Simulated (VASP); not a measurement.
# H3F in VASP: notebook

The runs below take H3F through single point, molecular dynamics, with PBE+D3(BJ).

Program: VASP 6.6.1. These are calculated values, not measurements. Logs are shortened: lines on timing, memory, paths and dates and some standing lists are left out, and cuts for length are marked.

### Step 1. The cell of the first run

The cell holds a disordered packing, 24 atoms: a = 6.747 Å, b = 6.747 Å, c = 6.747 Å, α = 90.00°, β = 90.00°, γ = 90.00°.

### Step 2. Single point, PBE+D3(BJ)

Contents of INCAR:

```
SYSTEM = H3F
PREC = Accurate
ENCUT = 520
EDIFF = 1E-6
ISMEAR = -1
SIGMA = 0.02
LREAL = Auto
LASPH = .True.
NELM = 60
ALGO = Normal
ISIF = 2
LWAVE = .False.
LCHARG = .False.
GGA = PE
IVDW = 12
NBANDS = 48
```

Contents of KPOINTS:

```
regular mesh
0
Gamma
  1 1 1
  0 0 0
```

Contents of POSCAR:

```
H3F
1.0
    6.7474610000      0.0000000000      0.0000000000
    0.0000000000      6.7474610000      0.0000000000
    0.0000000000      0.0000000000      6.7474610000
F H
6 18
Direct
    0.6176100907      0.3763489704      0.4087167010
    0.8646956240      0.4214177748      0.6873400232
    0.4187056435      0.4906141732      0.9620359421
    0.7889634338      0.8915946309      0.4889987508
    0.1618534735      0.6175063479      0.7141649281
    0.1434613701      0.9658596026      0.3735330964
    0.6432641849      0.4449377329      0.2852035751
    0.7747062191      0.4190168717      0.5736528155
    0.3225509566      0.5343195018      0.8783155620
    0.9237400557      0.9137214724      0.4509992722
    0.0416897556      0.5420853859      0.7116602823
    0.2485231111      0.9102979624      0.4443152765
    0.7586260965      0.6601149677      0.1325535635
    0.7318901139      0.6613895212      0.0258764000
    0.1081888432      0.4376905624      0.3211133788
    0.1061584498      0.5247307098      0.2454849313
    0.2652553309      0.1300192769      0.7755806221
    0.1621795220      0.1522498611      0.7437612459
    0.6215967754      0.9849779050      0.8098157218
    0.5156458111      1.0136405383      0.8353660733
    0.9058814864      1.1931450956      0.1237354317
    0.8607682208      1.0969014864      0.1060398867
    0.4146300364      0.7007080145      0.4978613437
    0.4776611528      0.7828722537      0.4715255116
```

Potentials or basis: VASP PAW PBE potentials, release 64 (F, H).

Run with:

```bash
$ cat potpaw_PBE.64/F/POTCAR potpaw_PBE.64/H/POTCAR > POTCAR
$ mpirun -np 1 vasp_gam > vasp.out
```

OUTCAR:

```text
SYSTEM = H3F
   PREC = Accurate
   ENCUT = 520
   EDIFF = 1E-6
   ISMEAR = -1
   LREAL = Auto
   LASPH = .True.
   NELM = 60
   ISIF = 2
   GGA = PE
   IVDW = 12
 IVDW          = 12

 ion  position               nearest neighbor table
   1  0.618  0.376  0.409-   7 0.97
   2  0.865  0.421  0.687-   8 0.98
   3  0.419  0.491  0.962-   9 0.91
   4  0.789  0.892  0.489-  10 0.96
   5  0.162  0.618  0.714-  11 0.96
   6  0.143  0.966  0.374-  12 0.93
[... 16 lines left out ...]
  23  0.415  0.701  0.498-  24 0.72
  24  0.478  0.783  0.472-  23 0.72

  LATTYP: Found a simple cubic cell.
 ALAT       =     6.7474610000

  Lattice vectors:

 A1 = (   6.7474610000,   0.0000000000,   0.0000000000)
 A2 = (   0.0000000000,   6.7474610000,   0.0000000000)
 A3 = (   0.0000000000,   0.0000000000,   6.7474610000)

Analysis of symmetry for initial positions (statically):
=====================================================================
 Subroutine PRICEL returns:
 Original cell was already a primitive cell.

 Routine SETGRP: Setting up the symmetry group for a
 simple cubic supercell.

 Subroutine GETGRP returns: Found  1 space group operations
 (whereof  1 operations were pure point group operations)
 out of a pool of 48 trial point group operations.

The static configuration has the point symmetry C_1 .

Analysis of symmetry for dynamics (positions and initial velocities):
=====================================================================
 Subroutine PRICEL returns:
 Original cell was already a primitive cell.

 Routine SETGRP: Setting up the symmetry group for a
 simple cubic supercell.

 Subroutine GETGRP returns: Found  1 space group operations
 (whereof  1 operations were pure point group operations)
 out of a pool of 48 trial point group operations.

The dynamic configuration has the point symmetry C_1 .

 Subroutine INISYM returns: Found  1 space group operations
 (whereof  1 operations are pure point group operations),
 and found     1 'primitive' translations

----------------------------------------------------------------------------------------

                                     Primitive cell

  volume of cell :     307.2000

  direct lattice vectors                    reciprocal lattice vectors
     6.747461000  0.000000000  0.000000000     0.148203895  0.000000000  0.000000000
     0.000000000  6.747461000  0.000000000     0.000000000  0.148203895  0.000000000
     0.000000000  0.000000000  6.747461000     0.000000000  0.000000000  0.148203895

  length of vectors
     6.747461000  6.747461000  6.747461000     0.148203895  0.148203895  0.148203895

  position of ions in fractional coordinates (direct lattice)
     0.617610091  0.376348970  0.408716701
     0.864695624  0.421417775  0.687340023
     0.418705643  0.490614173  0.962035942
     0.788963434  0.891594631  0.488998751
     0.161853474  0.617506348  0.714164928
     0.143461370  0.965859603  0.373533096
[... 16 lines left out ...]
     0.414630036  0.700708015  0.497861344
     0.477661153  0.782872254  0.471525512

  ion indices of the primitive-cell ions
   primitive index   ion index
                 1           1
                 2           2
                 3           3
                 4           4
                 5           5
                 6           6
[... 16 lines left out ...]
                23          23
                24          24

----------------------------------------------------------------------------------------

 KPOINTS: regular mesh

Automatic generation of k-mesh.
 Grid dimensions read from file:
 generate k-points for:    1    1    1

 Generating k-lattice:

  Cartesian coordinates                     Fractional coordinates (reciprocal lattice)
     0.148203895  0.000000000  0.000000000     1.000000000  0.000000000  0.000000000
     0.000000000  0.148203895  0.000000000     0.000000000  1.000000000  0.000000000
     0.000000000  0.000000000  0.148203895     0.000000000  0.000000000  1.000000000

  Length of vectors
     0.148203895  0.148203895  0.148203895

  Shift w.r.t. Gamma in fractional coordinates (k-lattice)
     0.000000000  0.000000000  0.000000000

 Subroutine IBZKPT returns following result:
 ===========================================

 Found      1 irreducible k-points:

 Following reciprocal coordinates:
            Coordinates               Weight
  0.000000  0.000000  0.000000      1.000000
   k-points           NKPTS =      1   k-points in BZ     NKDIM =      1   number of bands    NBANDS=     48
   number of dos      NEDOS =    301   number of ions     NIONS =     24
   total plane-waves  NPLWV = 125000
   dimension x,y,z NGX =    50 NGY =   50 NGZ =   50
   dimension x,y,z NGXF=   100 NGYF=  100 NGZF=  100
   ions per type =               6  18
   NGX,Y,Z   is equivalent  to a cutoff of  12.32, 12.32, 12.32 a.u.
   NGXF,Y,Z  is equivalent  to a cutoff of  24.64, 24.64, 24.64 a.u.
 SYSTEM =  H3F
   PREC   = accura    normal or accurate (medium, high low for compatibility)
   ISTART =      0    job   : 0-new  1-cont  2-samecut
   ICHARG =      2    charge: 1-file 2-atom 10-const
   ISPIN  =      1    spin polarized calculation?
   LNONCOLLINEAR =      F non collinear calculations
   LSORBIT =      F    spin-orbit coupling
   LASPH  =      T    aspherical Exc in radial PAW
   ENCUT  =  520.0 eV  38.22 Ry    6.18 a.u.  12.55 12.55 12.55*2*pi/ulx,y,z
   NELM   =     60;   NELMIN=  2; NELMDL= -5     # of ELM steps
   EDIFF  = 0.1E-05   stopping-criterion for ELM
   LREAL  =      T    real-space projection
   EDIFFG = 0.1E-04   stopping-criterion for IOM
   NSW    =      0    number of steps for IOM
   IBRION =     -1    ionic relax: 0-MD 1-quasi-New 2-CG
   NFREE  =      0    steps in history (QN), initial steepest desc. (CG)
   ISIF   =      2    stress and relaxation
   ISYM   =      2    0-nonsym 1-usesym 2-fastsym
   POTIM  = 0.5000    time-step for ionic-motion
   TEBEG  =    0.0;   TEEND  =   0.0 temperature during run
   PSTRESS=    0.0 pullay stress
   NELECT =      60.0000    total number of electrons
   NUPDOWN=      -1.0000    fix difference up-down
   EMIN   =  10.00;   EMAX   =-10.00  energy-range for DOS
   EFERMI =   0.00;   METHOD = LEGACY
   ISMEAR =    -1;   SIGMA  =   0.02  broadening in eV -4-tet -1-fermi 0-gaus
   EFERMI_NEDOS =   21; number of points for ismear=-14 and -15
   IALGO  =     38    algorithm
   IMIX   =      4    mixing-type and parameters
     AMIX     =   0.40;   BMIX     =  1.00
     AMIX_MAG =   1.60;   BMIX_MAG =  1.00
  volume/ion in A,a.u.               =      12.80        86.38
  Fermi-wavevector in a.u.,A,eV,Ry     =   0.949842  1.794942 12.275183  0.902200
  Thomas-Fermi vector in A             =   2.078163
   LORBIT       =      0    0 simple, 1 ext, 2 COOP (PROOUT), +10 PAW based schemes
   GGA     = PE    functional components
   LHFCALC =     F    Hartree Fock is set to
   AEXX    =    0.0000 exact exchange contribution
   IVDW    =    12    specifies the selected vdW correction
   LEPSILON=     F    determine dielectric tensor
   LRPA    =     F    only Hartree local field effects (RPA)
 non-spin polarized calculation
  energy-cutoff  :      520.00
  volume of cell :      307.20
 maximum number of plane-waves:      4145
 NGX is ok and might be reduce to    50

 number of electron      59.9999999 magnetization

 Free energy of the ion-electron system (eV)
  ---------------------------------------------------
  ext. energy  EPLUGINS =         0.00000000
  ---------------------------------------------------
  free energy    TOTEN  =       -89.58699772 eV

  energy without entropy =      -89.58699772  energy(sigma->0) =      -89.58699772

 E-fermi :  -6.3386     XC(G=0):  -5.8308

 val. band max:       -6.9427554283   @ k =   0.0000   0.0000   0.0000
 cond. band min:       1.1375365902   @ k =   0.0000   0.0000   0.0000
 fundamental gap:      8.0802920186
 Fermi energy:        -6.3386278204

 k-point     1 :       0.0000    0.0000    0.0000
  band No.  band energies     occupation
      1     -29.1541      2.00000
      2     -28.9045      2.00000
      3     -28.6294      2.00000
      4     -28.0098      2.00000
      5     -27.4741      2.00000
      6     -27.2834      2.00000
[... 34 lines left out ...]
     41       5.0439      0.00000
     42       5.2976      0.00000
 [bands above 42 left out]

------------------------ aborting loop because EDIFF is reached ----------------------------------------

 Edisp (eV)   -0.50009

 E8    (eV) :    -0.0948

  FORCE on cell =-STRESS in cart. coord.  units (eV):
  Direction    XX          YY          ZZ          XY          YZ          ZX
  --------------------------------------------------------------------------------------
  -------------------------------------------------------------------------------------
  Total       3.68385     0.39034    -0.26809     0.41765     0.03248     1.58254
  in kB      19.21285     2.03579    -1.39821     2.17823     0.16939     8.25359
  external pressure =        6.62 kB  Pullay stress =        0.00 kB

 VOLUME and BASIS-vectors are now :
 -----------------------------------------------------------------------------
  energy-cutoff  :      520.00
  volume of cell :      307.20
      direct lattice vectors                 reciprocal lattice vectors
     6.747461000  0.000000000  0.000000000     0.148203895  0.000000000  0.000000000
     0.000000000  6.747461000  0.000000000     0.000000000  0.148203895  0.000000000
     0.000000000  0.000000000  6.747461000     0.000000000  0.000000000  0.148203895

 POSITION                                       TOTAL-FORCE (eV/Angst)
 -----------------------------------------------------------------------------------
      4.16730      2.53940      2.75780         0.319249      0.534874     -0.788714
      5.83450      2.84350      4.63780        -0.424378     -0.219695     -0.097570
      2.82520      3.31040      6.49130         2.010585     -0.936508      1.808015
      5.32350      6.01600      3.29950        -0.032661     -0.138386      0.022846
      1.09210      4.16660      4.81880         0.831837      0.591638      0.188688
      0.96800      6.51710      2.52040        -0.687617      0.415208     -0.497237
[... 16 lines left out ...]
      2.79770      4.72800      3.35930        -0.838068     -0.867049      0.274851
      3.22300      5.28240      3.18160         0.819678      1.003069     -0.319214
 -----------------------------------------------------------------------------------
    total drift:                               -0.010912      0.006527     -0.005307

  FREE ENERGIE OF THE ION-ELECTRON SYSTEM (eV)
  ---------------------------------------------------
  free  energy   TOTEN  =       -90.0870897093 eV

  energy  without entropy=      -90.0870897093  energy(sigma->0) =      -90.08708971
```

It took 36 s on 1 thread of Intel Xeon Platinum 8259CL at 2.50GHz (Skylake/Cascade Lake), shared host; peak memory 0.32 GiB.

Results:

| Quantity | Value |
| --- | --- |
| Free energy | -90.0871 eV |
| Pressure | 0.7 GPa |
| Largest force | 2.862 eV/Å |
| Dispersion energy per atom | -0.021 eV |

Forces on the atoms (eV/Å):
```
F    0.319  0.535 -0.789
F   -0.424 -0.220 -0.098
F    2.011 -0.937  1.808
F   -0.033 -0.138  0.023
F    0.832  0.592  0.189
F   -0.688  0.415 -0.497
H   -0.304 -0.439  0.645
H    0.073 -0.073  0.204
H   -1.921  0.906 -1.747
H    0.064  0.103 -0.040
H   -0.725 -0.360 -0.266
H    0.789 -0.544  0.486
H    0.211  0.129  0.373
H   -0.143 -0.122 -0.265
H   -0.001  0.595 -0.516
H    0.019 -0.603  0.539
H    0.166  0.006  0.076
H   -0.283  0.036 -0.078
H   -0.323  0.080  0.053
H    0.401 -0.115  0.016
H    0.370  0.703  0.086
H   -0.391 -0.685 -0.157
H   -0.838 -0.867  0.275
H    0.820  1.003 -0.319
```

Stress tensor (GPa, compression positive):
```
 1.92  0.22  0.83
 0.22  0.20  0.02
 0.83  0.02 -0.14
```

Caveat: the k points lie up to 0.93 Å⁻¹ apart, too coarse for converged energies, forces and pressures; the atoms stand as in a frame of molecular dynamics.

### Step 3. Single point, PBE+D3(BJ)

Contents of INCAR:

```
  ALGO = Normal
  EDIFF = 1E-7
  ENCUT = 520
  GGA = PE
  ISIF = 2
  ISMEAR = -1
  IVDW = 12
  LASPH = True
  LCHARG = True
  LELF = True
  LREAL = Auto
  LVHAR = True
  LWAVE = False
  NBANDS = 48
  NELM = 60
  PREC = Accurate
  SIGMA = 0.02
```

Contents of KPOINTS:

```
k-points
0
Gamma
  1 1 1
```

Contents of POSCAR:

```
H3F
1.0
    6.7474610000      0.0000000000      0.0000000000
    0.0000000000      6.7474610000      0.0000000000
    0.0000000000      0.0000000000      6.7474610000
F H
6 18
Direct
    0.6067467452      0.3541628473      0.4083461913
    0.8827913196      0.4170457599      0.6564691519
    0.4214029544      0.5073760337      0.9574416214
    0.7743949909      0.8984268305      0.4875759934
    0.1658253379      0.6219524648      0.7317270896
    0.1585337062      0.9820286475      0.3784831065
    0.5664204654      0.4050116036      0.2799719776
    0.7910382883      0.4146744976      0.5577653580
    0.3153186065      0.5280504771      0.8553884194
    0.9100163750      0.9270598229      0.4469088447
    0.0635942912      0.5352680067      0.6916972177
    0.2558295631      0.8871188733      0.4239965225
    0.7854658219      0.6470730249      0.1501305454
    0.6932681789      0.5926673752      0.1102785181
    0.1072996198      0.3434032446      0.2930583815
    0.0645724370      0.4377943051      0.2529988688
    0.2469373295      0.2258923764      0.7671033593
    0.1416977438      0.1942212041      0.7605527472
    0.5211738163      1.0206505825      0.9100163750
    0.5403217595      0.9125358413      0.9179897446
    0.8849402761      1.0259562819      0.1065586003
    0.8571520458      1.1324111395      0.1352064132
    0.4029367491      0.7450357994      0.5622411156
    0.4635521421      0.7947730265      0.4892655178
```

Potentials or basis: VASP PAW PBE potentials, release 64 (F, H).

Run with:

```bash
$ cat potpaw_PBE.64/F/POTCAR potpaw_PBE.64/H/POTCAR > POTCAR
$ mpirun -np 1 vasp_gam > vasp.out
```

Run time: 45 s. Hardware: 1 thread of Intel Xeon Platinum 8259CL at 2.50GHz (Skylake/Cascade Lake), shared host; peak memory 0.32 GiB.

Results (log left out):

```
Free energy                : -89.8700 eV
Pressure                   : 0.2 GPa
Largest force              : 3.030 eV/Å
Dispersion energy per atom : -0.021 eV
```

Forces in eV/Å, atoms in the order of the input:
```
F   -0.498  0.317 -0.992
F    1.762 -0.138  2.222
F   -0.555 -0.120 -0.583
F    1.104  0.103 -0.248
F    0.986  0.982  0.234
F    0.086 -0.520  0.172
H    0.377 -0.306  0.940
H   -2.042 -0.045 -2.238
H    0.899  0.085  1.088
H   -0.824 -0.074  0.246
H   -1.287 -0.771 -0.444
H   -0.227  0.413 -0.019
H   -0.504 -0.324 -0.127
H    0.568  0.420  0.027
H    0.042 -0.023  0.035
H    0.030  0.078 -0.012
H    0.265 -0.045  0.029
H   -0.210 -0.131 -0.009
H   -0.059  0.255 -0.017
H    0.015 -0.260  0.020
H   -0.170  0.619  0.070
H    0.153 -0.599 -0.203
H   -0.762 -0.516  0.698
H    0.850  0.595 -0.887
```

Stress tensor (GPa, compression positive):
```
0.60 0.71 0.51
0.71 0.02 0.05
0.51 0.05 0.12
```

Levels at points of the mesh, in eV from the Fermi level:
| k point | band 28 | band 29 | band 30 | band 31 | band 32 | band 33 |
| --- | --- | --- | --- | --- | --- | --- |
| (0.00, 0.00, 0.00) | -0.71 | -0.65 | -0.58 | 7.28 | 7.97 | 8.53 |

Caveat: the k points lie up to 0.93 Å⁻¹ apart, too coarse for converged energies, forces and pressures; the atoms stand as in a frame of molecular dynamics.

[end of part 1 of 2]
